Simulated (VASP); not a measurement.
CuAt: single point with PBEsol

CuAt:

```
Cu At
1.0
     4.34669    0.00000    0.00000
    -2.17335    3.76435    0.00000
     0.00000    0.00000    7.13751
Cu At
2 2
Direct
  0.33333 0.66667 0.00547
  0.66667 0.33333 0.50547
  0.33333 0.66667 0.37953
  0.66667 0.33333 0.87953
```

- Program: VASP 6.6.1
- Task: single point
- Functional: PBEsol
- Potentials or basis: VASP PAW PBE potentials, release 64 (Cu, At)
- Cutoff: 520 eV
- k mesh: 8 × 8 × 6
- Occupations: gaussian, width 0.05 eV
- Spin: no spin polarisation
- Dipole correction: no
- Further INCAR settings: ALGO = Normal; EDIFF = 1e-06; NBANDS = 26

| Item | Value |
| --- | --- |
| Pressure | 0.5 GPa |
| Largest force | 0.008 eV/Å |

Forces in eV/Å, atoms in the order of the input:
```
Cu   0.000  0.000  0.008
Cu   0.000  0.000  0.008
At   0.000  0.000 -0.008
At   0.000  0.000 -0.008
```

Levels at points of the mesh, in eV from the Fermi level:
```
           k point  band 16  band 17  band 18  band 19  band 20  band 21
(0.00, 0.00, 0.00)    -0.12    -0.03    -0.03     0.00     1.33     4.63
(0.50, 0.00, 0.00)    -1.79    -1.22    -0.83     2.28     2.37     3.85
(0.00, 0.00, 0.50)    -0.46    -0.46    -0.46     1.59     1.59     5.07
(0.50, 0.00, 0.50)    -1.37    -1.36    -1.36     1.97     1.97     3.69
```

It took 77 s on 1 thread of Intel(R) Xeon(R) Platinum 8488C (Sapphire Rapids) (shared host), peak memory 0.29 GiB.

Caveat: the PAW data sets were made with another functional, which shifts forces and pressure a little; spin-orbit coupling is left out, which moves the levels of the heavy elements.
